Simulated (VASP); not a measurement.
# AlP (Imm2) in VASP: further runs

The runs below take AlP through single point, with PBE.

All numbers are computed with VASP 6.6.1; they aren't measurements. Logs are shortened: lines on timing, memory, paths and dates and some standing lists are left out, and cuts for length are marked.

## Step 1: The cell of the first run

The structure is orthorhombic, space group Imm2 (No. 44). Conventional cell: a = 3.854 Å, b = 3.854 Å, c = 5.451 Å, α = 90.00°, β = 90.00°, γ = 90.00°. Al (site symmetry mm2) has 4 P at 2.35 to 2.37 Å within 3.1 Å. Within 3.1 Å of P (site symmetry mm2) lie 4 Al at 2.35 to 2.37 Å.

## Step 2: Single point, PBE

Input file INCAR:

```
SYSTEM = AlP
  PREC = Accurate
  ENCUT = 500
  EDIFF = 1E-6
  ISMEAR = 0
  SIGMA = 0.01
  LREAL = .FALSE.
  LASPH = .TRUE.
  NELM = 120
  ALGO = Normal
  ISIF = 2
  LWAVE = .FALSE.
  LCHARG = .TRUE.
  GGA = PE
  LELF = .TRUE.
  LVHAR = .TRUE.
  NBANDS = 11
  GGA_COMPAT = .FALSE.
```

Input file KPOINTS:

```
Automatic mesh
0
G
  6 6 6
  0 0 0
```

Input file POSCAR:

```
AlP
1.0
    0.0000000000      2.7255000000      2.7255000000
    2.7255000000      0.0000000000      2.7255000000
    2.7255000000      2.7255000000      0.0000000000
Al P
1 1
Direct
    0.0000000000      0.0000000000      0.0000000000
    0.2545863144      0.2545863144      0.2454136856
```

Potentials or basis: VASP PAW PBE potentials, release 64 (Al, P).

On the command line:

```
> cat potpaw_PBE.64/Al/POTCAR potpaw_PBE.64/P/POTCAR > POTCAR
> mpirun -np 1 vasp_std > vasp.out
```

OUTCAR:

```text
SYSTEM = AlP
   PREC = Accurate
   ENCUT = 500
   EDIFF = 1E-6
   ISMEAR = 0
   LREAL = .FALSE.
   LASPH = .TRUE.
   NELM = 120
   ISIF = 2
   GGA = PE

 ion  position               nearest neighbor table
   1  0.000  0.000  0.000-   2 2.35   2 2.35   2 2.37   2 2.37
   2  0.255  0.255  0.245-   1 2.35   1 2.35   1 2.37   1 2.37

  LATTYP: Found a face centered cubic cell.
 ALAT       =     5.4510000000

  Lattice vectors:

 A1 = (   0.0000000000,   2.7255000000,   2.7255000000)
 A2 = (   2.7255000000,   0.0000000000,   2.7255000000)
 A3 = (   2.7255000000,   2.7255000000,   0.0000000000)

Analysis of symmetry for initial positions (statically):
=====================================================================
 Subroutine PRICEL returns:
 Original cell was already a primitive cell.

 Routine SETGRP: Setting up the symmetry group for a
 face centered cubic supercell.

 Subroutine GETGRP returns: Found  4 space group operations
 (whereof  4 operations were pure point group operations)
 out of a pool of 48 trial point group operations.

The static configuration has the point symmetry C_2v.

Analysis of symmetry for dynamics (positions and initial velocities):
=====================================================================
 Subroutine PRICEL returns:
 Original cell was already a primitive cell.

 Routine SETGRP: Setting up the symmetry group for a
 face centered cubic supercell.

 Subroutine GETGRP returns: Found  4 space group operations
 (whereof  4 operations were pure point group operations)
 out of a pool of 48 trial point group operations.

The dynamic configuration has the point symmetry C_2v.

 Subroutine INISYM returns: Found  4 space group operations
 (whereof  4 operations are pure point group operations),
 and found     1 'primitive' translations

----------------------------------------------------------------------------------------

                                     Primitive cell

  volume of cell :      40.4919

  direct lattice vectors                    reciprocal lattice vectors
     0.000000000  2.725500000  2.725500000    -0.183452578  0.183452578  0.183452578
     2.725500000  0.000000000  2.725500000     0.183452578 -0.183452578  0.183452578
     2.725500000  2.725500000  0.000000000     0.183452578  0.183452578 -0.183452578

  length of vectors
     3.854439064  3.854439064  3.854439064     0.317749185  0.317749185  0.317749185

  position of ions in fractional coordinates (direct lattice)
     0.000000000  0.000000000  0.000000000
     0.254586314  0.254586314  0.245413686

  ion indices of the primitive-cell ions
   primitive index   ion index
                 1           1
                 2           2

----------------------------------------------------------------------------------------

 KPOINTS: Automatic mesh

Automatic generation of k-mesh.
 Grid dimensions read from file:
 generate k-points for:    6    6    6

 Generating k-lattice:

  Cartesian coordinates                     Fractional coordinates (reciprocal lattice)
    -0.030575430  0.030575430  0.030575430     0.166666667  0.000000000  0.000000000
     0.030575430 -0.030575430  0.030575430     0.000000000  0.166666667  0.000000000
     0.030575430  0.030575430 -0.030575430     0.000000000  0.000000000  0.166666667

  Length of vectors
     0.052958198  0.052958198  0.052958198

  Shift w.r.t. Gamma in fractional coordinates (k-lattice)
     0.000000000  0.000000000  0.000000000

 Subroutine IBZKPT returns following result:
 ===========================================

 Found     46 irreducible k-points:

 Following reciprocal coordinates:
            Coordinates               Weight
  0.000000  0.000000  0.000000      1.000000
  0.166667  0.000000  0.000000      4.000000
  0.000000  0.000000  0.166667      4.000000
  0.333333  0.000000  0.000000      4.000000
  0.000000  0.000000  0.333333      4.000000
  0.500000  0.000000  0.000000      2.000000
[... 16 lines left out ...]
  0.000000 -0.166667  0.166667      8.000000
  0.166667  0.166667  0.333333      2.000000
 [... further k-points ...]
   k-points           NKPTS =     46   k-points in BZ     NKDIM =     46   number of bands    NBANDS=     11
   number of dos      NEDOS =    301   number of ions     NIONS =      2
   total plane-waves  NPLWV =  21952
   dimension x,y,z NGX =    28 NGY =   28 NGZ =   28
   dimension x,y,z NGXF=    56 NGYF=   56 NGZF=   56
   ions per type =               1   1
   NGX,Y,Z   is equivalent  to a cutoff of  12.08, 12.08, 12.08 a.u.
   NGXF,Y,Z  is equivalent  to a cutoff of  24.15, 24.15, 24.15 a.u.
 SYSTEM =  AlP
   PREC   = accura    normal or accurate (medium, high low for compatibility)
   ISTART =      0    job   : 0-new  1-cont  2-samecut
   ICHARG =      2    charge: 1-file 2-atom 10-const
   ISPIN  =      1    spin polarized calculation?
   LNONCOLLINEAR =      F non collinear calculations
   LSORBIT =      F    spin-orbit coupling
   LASPH  =      T    aspherical Exc in radial PAW
   ENCUT  =  500.0 eV  36.75 Ry    6.06 a.u.   7.03  7.03  7.03*2*pi/ulx,y,z
   NELM   =    120;   NELMIN=  2; NELMDL= -5     # of ELM steps
   EDIFF  = 0.1E-05   stopping-criterion for ELM
   LREAL  =      F    real-space projection
   EDIFFG = 0.1E-04   stopping-criterion for IOM
   NSW    =      0    number of steps for IOM
   IBRION =     -1    ionic relax: 0-MD 1-quasi-New 2-CG
   NFREE  =      0    steps in history (QN), initial steepest desc. (CG)
   ISIF   =      2    stress and relaxation
   ISYM   =      2    0-nonsym 1-usesym 2-fastsym
   POTIM  = 0.5000    time-step for ionic-motion
   TEBEG  =    0.0;   TEEND  =   0.0 temperature during run
   PSTRESS=    0.0 pullay stress
   NELECT =       8.0000    total number of electrons
   NUPDOWN=      -1.0000    fix difference up-down
   EMIN   =  10.00;   EMAX   =-10.00  energy-range for DOS
   EFERMI =   0.00;   METHOD = LEGACY
   ISMEAR =     0;   SIGMA  =   0.01  broadening in eV -4-tet -1-fermi 0-gaus
   EFERMI_NEDOS =   21; number of points for ismear=-14 and -15
   IALGO  =     38    algorithm
   IMIX   =      4    mixing-type and parameters
     AMIX     =   0.40;   BMIX     =  1.00
     AMIX_MAG =   1.60;   BMIX_MAG =  1.00
  volume/ion in A,a.u.               =      20.25       136.63
  Fermi-wavevector in a.u.,A,eV,Ry     =   0.953488  1.801831 12.369596  0.909140
  Thomas-Fermi vector in A             =   2.082148
   LORBIT       =      0    0 simple, 1 ext, 2 COOP (PROOUT), +10 PAW based schemes
   GGA     = PE    functional components
   LHFCALC =     F    Hartree Fock is set to
   AEXX    =    0.0000 exact exchange contribution
   IVDW    =     0    specifies the selected vdW correction
   LEPSILON=     F    determine dielectric tensor
   LRPA    =     F    only Hartree local field effects (RPA)
 non-spin polarized calculation
 Gauss-broadening in eV      SIGMA  =   0.01
  energy-cutoff  :      500.00
  volume of cell :       40.49
 maximum number of plane-waves:      1056
   NGX = 13   NGY = 13   NGZ = 13

 number of electron       8.0000000 magnetization

 Free energy of the ion-electron system (eV)
  ---------------------------------------------------
  ext. energy  EPLUGINS =         0.00000000
  ---------------------------------------------------
  free energy    TOTEN  =       -10.35583144 eV

  energy without entropy =      -10.35583144  energy(sigma->0) =      -10.35583144

 E-fermi :   4.7859     XC(G=0):  -9.2262

 val. band max:        4.6985145994   @ k =   0.0000   0.0000   0.0000
 cond. band min:       6.1945030738   @ k =   0.5000   0.5000   0.0000
 fundamental gap:      1.4959884744
 Fermi energy:         4.7859371534

 k-point     1 :       0.0000    0.0000    0.0000
  band No.  band energies     occupation
      1      -6.9045      2.00000
      2       4.5603      2.00000
      3       4.6312      2.00000
      4       4.6985      2.00000
      5       7.9773      0.00000
      6       9.1716      0.00000
      7       9.1949      0.00000
      8       9.2224      0.00000
      9      13.4674      0.00000
     10      13.4709      0.00000
     11      14.9514      0.00000

 k-point     2 :       0.1667    0.0000    0.0000
  band No.  band energies     occupation
      1      -6.5986      2.00000
      2       2.7209      2.00000
      3       4.3619      2.00000
      4       4.4501      2.00000
      5       8.2905      0.00000
      6       9.6080      0.00000
      7       9.6681      0.00000
      8      10.3131      0.00000
      9      12.8008      0.00000
     10      12.8149      0.00000
     11      15.5172      0.00000

 k-point     3 :       0.0000    0.0000    0.1667
  band No.  band energies     occupation
      1      -6.6007      2.00000
      2       2.7882      2.00000
      3       4.3215      2.00000
      4       4.4135      2.00000
      5       8.2698      0.00000
      6       9.5949      0.00000
      7       9.6583      0.00000
      8      10.3296      0.00000
      9      12.8360      0.00000
     10      12.8555      0.00000
     11      15.5059      0.00000

 k-point     4 :       0.3333    0.0000    0.0000
  band No.  band energies     occupation
      1      -5.7998      2.00000
      2       0.2466      2.00000
      3       3.9848      2.00000
      4       4.0727      2.00000
      5       7.7117      0.00000
      6       9.6479      0.00000
      7       9.7513      0.00000
      8      12.5832      0.00000
      9      13.7128      0.00000
     10      13.7604      0.00000
     11      14.9922      0.00000
[... 239 lines left out ...]
 k-point    22 :      -0.1667    0.1667    0.0000
  band No.  band energies     occupation
      1      -6.1186      2.00000
      2       1.5206      2.00000
      3       3.0015      2.00000
      4       4.3874      2.00000
      5       9.0217      0.00000
      6       9.7031      0.00000
      7       9.9073      0.00000
      8      10.8355      0.00000
      9      11.8294      0.00000
     10      14.5521      0.00000
     11      17.0620      0.00000

 k-point    23 :       0.0000   -0.1667    0.1667
  band No.  band energies     occupation
      1      -6.1227      2.00000
      2       1.5763      2.00000
      3       2.9954      2.00000
      4       4.3241      2.00000
      5       8.9942      0.00000
      6       9.6823      0.00000
      7       9.9514      0.00000
      8      10.8187      0.00000
      9      11.8338      0.00000
     10      14.6205      0.00000
     11      17.0779      0.00000

 k-point    24 :       0.1667    0.1667    0.3333
  band No.  band energies     occupation
      1      -6.1268      2.00000
      2       1.6326      2.00000
      3       2.9937      2.00000
      4       4.2559      2.00000
      5       8.9683      0.00000
      6       9.6645      0.00000
      7       9.9941      0.00000
      8      10.8026      0.00000
      9      11.8335      0.00000
     10      14.6894      0.00000
     11      17.0562      0.00000

 [... further k-points ...]
[... 5 lines left out ...]
  --------------------------------------------------------------------------------------
  -------------------------------------------------------------------------------------
  Total        0.6861368      0.6861368      0.6772923     -0.2207665      0.0000000      0.0000000
  in kB       27.1489297     27.1489297     26.7989740     -8.7352474      0.0000000      0.0000000
  external PRESSURE =      27.0322778 kB  Pullay stress =       0.0000000 kB

 VOLUME and BASIS-vectors are now :
 -----------------------------------------------------------------------------
  energy-cutoff  :      500.00
  volume of cell :       40.49
      direct lattice vectors                 reciprocal lattice vectors
     0.000000000  2.725500000  2.725500000    -0.183452578  0.183452578  0.183452578
     2.725500000  0.000000000  2.725500000     0.183452578 -0.183452578  0.183452578
     2.725500000  2.725500000  0.000000000     0.183452578  0.183452578 -0.183452578

 POSITION                                       TOTAL-FORCE (eV/Angst)
 -----------------------------------------------------------------------------------
      0.00000      0.00000      0.00000         0.000000      0.000000      0.258980
      1.36275      1.36275      1.38775        -0.000000     -0.000000     -0.258980
 -----------------------------------------------------------------------------------
    total drift:                                0.000000      0.000000      0.000040

  FREE ENERGIE OF THE ION-ELECTRON SYSTEM (eV)
  ---------------------------------------------------
  free  energy   TOTEN  =       -10.3558314378 eV

  energy  without entropy=      -10.3558314378  energy(sigma->0) =      -10.35583144
```

Run time: 13 s. Hardware: 1 thread of Intel Xeon Platinum 8559C (Emerald Rapids), shared host; peak memory 0.15 GiB.

Results:

```yaml
Free_energy: -10.3558 eV
Pressure: 2.7 GPa
Largest_force: 0.259 eV/Å
Band_gap_on_the_k_mesh: 1.50 eV, indirect (least direct gap 3.28 eV)
```

Forces on the atoms (eV/Å):
```
Al   0.000  0.000  0.259
P    0.000  0.000 -0.259
```

Stress tensor (GPa, compression positive):
```
 2.71 -0.87  0.00
-0.87  2.71  0.00
 0.00  0.00  2.68
```

Levels at points of the mesh, in eV from the valence-band top:
```
           k point  band 1  band 2  band 3  band 4  band 5  band 6  band 7  band 8
(0.00, 0.00, 0.00)  -11.60   -0.14   -0.07    0.00    3.28    4.47    4.50    4.52
(0.50, 0.00, 0.00)   -9.90   -5.66   -0.87   -0.78    2.77    4.72    4.82    8.22
(0.00, 0.00, 0.50)   -9.92   -5.58   -0.89   -0.80    2.75    4.68    4.78    8.21
(0.50, 0.50, 0.00)   -9.24   -5.39   -2.22   -2.15    1.50    2.40   11.03   11.06
(0.00, 0.50, 0.50)   -9.24   -5.40   -2.18   -2.18    1.50    2.39   11.05   11.05
```

A k mesh can miss the band edges.

## Step 3: Single point, PBE

Input file INCAR:

```
  PREC = Accurate
  ENCUT = 500
  EDIFF = 1E-6
  ISMEAR = 0
  SIGMA = 0.01
  LREAL = False
  LASPH = True
  NELM = 120
  ALGO = Normal
  ISIF = 2
  LWAVE = False
  LCHARG = True
  GGA = PE
  LELF = True
  LVHAR = True
  NBANDS = 11
  GGA_COMPAT = False
```

Input file KPOINTS:

```
Automatic mesh
0
Gamma
  6 6 6
```

POSCAR, as its differences from that of step 2:

```diff
@@ -9,2 +9,2 @@
     0.0000000000      0.0000000000      0.0000000000
-    0.2545863144      0.2545863144      0.2454136856
+    0.2591726289      0.2591726289      0.2408273711
```

Potentials or basis: VASP PAW PBE potentials, release 64 (Al, P).

On the command line:

```
> cat potpaw_PBE.64/Al/POTCAR potpaw_PBE.64/P/POTCAR > POTCAR
> mpirun -np 1 vasp_std > vasp.out
```

OUTCAR:

```text
PREC = Accurate
   ENCUT = 500
   EDIFF = 1E-6
   ISMEAR = 0
   LREAL = False
   LASPH = True
   NELM = 120
   ISIF = 2
   GGA = PE

 ion  position               nearest neighbor table
   1  0.000  0.000  0.000-   2 2.33   2 2.33   2 2.39   2 2.39
   2  0.259  0.259  0.241-   1 2.33   1 2.33   1 2.39   1 2.39

  LATTYP: Found a face centered cubic cell.
 ALAT       =     5.4510000000

  Lattice vectors:

 A1 = (   0.0000000000,   2.7255000000,   2.7255000000)
 A2 = (   2.7255000000,   0.0000000000,   2.7255000000)
 A3 = (   2.7255000000,   2.7255000000,   0.0000000000)

Analysis of symmetry for initial positions (statically):
=====================================================================
 Subroutine PRICEL returns:
 Original cell was already a primitive cell.

 Routine SETGRP: Setting up the symmetry group for a
 face centered cubic supercell.

 Subroutine GETGRP returns: Found  4 space group operations
 (whereof  4 operations were pure point group operations)
 out of a pool of 48 trial point group operations.

The static configuration has the point symmetry C_2v.

Analysis of symmetry for dynamics (positions and initial velocities):
[... 163 lines left out ...]
 fundamental gap:      1.4226204168
 Fermi energy:         4.8144259994

 k-point     1 :       0.0000    0.0000    0.0000
  band No.  band energies     occupation
      1      -6.9057      2.00000
      2       4.4885      2.00000
      3       4.6337      2.00000
      4       4.7646      2.00000
      5       7.9752      0.00000
      6       9.1496      0.00000
      7       9.1918      0.00000
      8       9.2506      0.00000
      9      13.4647      0.00000
     10      13.4787      0.00000
     11      14.9443      0.00000
[... 309 lines left out ...]
 k-point    24 :       0.1667    0.1667    0.3333
  band No.  band energies     occupation
      1      -6.1323      2.00000
      2       1.6870      2.00000
      3       2.9922      2.00000
      4       4.1882      2.00000
      5       8.9386      0.00000
      6       9.6451      0.00000
      7      10.0379      0.00000
      8      10.7872      0.00000
      9      11.8345      0.00000
     10      14.7571      0.00000
     11      17.0105      0.00000

 [... further k-points ...]
[... 5 lines left out ...]
  --------------------------------------------------------------------------------------
  -------------------------------------------------------------------------------------
  Total        0.7112744      0.7112744      0.6759153     -0.4419427      0.0000000      0.0000000
  in kB       28.1435728     28.1435728     26.7444871    -17.4867052      0.0000000      0.0000000
  external PRESSURE =      27.6772109 kB  Pullay stress =       0.0000000 kB

 VOLUME and BASIS-vectors are now :
 -----------------------------------------------------------------------------
  energy-cutoff  :      500.00
  volume of cell :       40.49
      direct lattice vectors                 reciprocal lattice vectors
     0.000000000  2.725500000  2.725500000    -0.183452578  0.183452578  0.183452578
     2.725500000  0.000000000  2.725500000     0.183452578 -0.183452578  0.183452578
     2.725500000  2.725500000  0.000000000     0.183452578  0.183452578 -0.183452578

 POSITION                                       TOTAL-FORCE (eV/Angst)
 -----------------------------------------------------------------------------------
      0.00000      0.00000      0.00000        -0.000000     -0.000000      0.517190
      1.36275      1.36275      1.41275         0.000000      0.000000     -0.517190
 -----------------------------------------------------------------------------------
    total drift:                               -0.000000     -0.000000     -0.000003

  FREE ENERGIE OF THE ION-ELECTRON SYSTEM (eV)
  ---------------------------------------------------
  free  energy   TOTEN  =       -10.3461280251 eV

  energy  without entropy=      -10.3461280251  energy(sigma->0) =      -10.34612803
```

OSZICAR:

```text
N       E                     dE             d eps       ncg     rms          rms(c)
DAV:   1     0.109926868777E+02    0.10993E+02   -0.30138E+03  1036   0.532E+02
DAV:   2    -0.982959096074E+01   -0.20822E+02   -0.19708E+02  1316   0.875E+01
DAV:   3    -0.106959809736E+02   -0.86639E+00   -0.86464E+00  1279   0.170E+01
DAV:   4    -0.107029392835E+02   -0.69583E-02   -0.69576E-02  1244   0.188E+00
DAV:   5    -0.107030508974E+02   -0.11161E-03   -0.11161E-03  1297   0.228E-01    0.455E+00
DAV:   6    -0.103901616573E+02    0.31289E+00   -0.62062E-01  1150   0.293E+00    0.290E+00
DAV:   7    -0.103455386583E+02    0.44623E-01   -0.22448E-01  1192   0.193E+00    0.146E+00
DAV:   8    -0.103460432459E+02   -0.50459E-03   -0.15583E-02  1175   0.612E-01    0.231E-01
DAV:   9    -0.103459668741E+02    0.76372E-04   -0.71058E-04  1234   0.149E-01    0.945E-02
DAV:  10    -0.103461224920E+02   -0.15562E-03   -0.22744E-04  1120   0.796E-02    0.106E-02
DAV:  11    -0.103461273096E+02   -0.48176E-05   -0.23507E-05  1261   0.224E-02    0.101E-02
DAV:  12    -0.103461280251E+02   -0.71559E-06   -0.15516E-06  1166   0.694E-03
   1 F= -.10346128E+02 E0= -.10346128E+02  d E =-.416083E-15
```

stdout:

```text
POSCAR found type information on POSCAR AlP
 POSCAR found :  2 types and       2 ions
 scaLAPACK will be used
 LDA part: xc-table for (Slater+PW92), standard interpolation
 POSCAR, INCAR and KPOINTS ok, starting setup
 FFT: planning ... GRIDC
 FFT: planning ... GRID_SOFT
 FFT: planning ... GRID
 WAVECAR not read
 entering main loop
```

Run time: 9.6 s. Hardware: 1 thread of Intel Xeon Platinum 8559C (Emerald Rapids), shared host; peak memory 0.16 GiB.

What came out:

| Property | Result |
| --- | --- |
| Free energy | -10.3461 eV |
| Pressure | 2.8 GPa |
| Largest force | 0.517 eV/Å |
| Band gap on the k mesh | 1.42 eV, indirect (least direct gap 3.21 eV) |

Forces in eV/Å, atoms in the order of the input:
```
Al   0.000  0.000  0.517
P    0.000  0.000 -0.517
```

A k mesh can miss the band edges. Expect the measured gap to be larger: semilocal functionals such as PBE lack the derivative discontinuity.
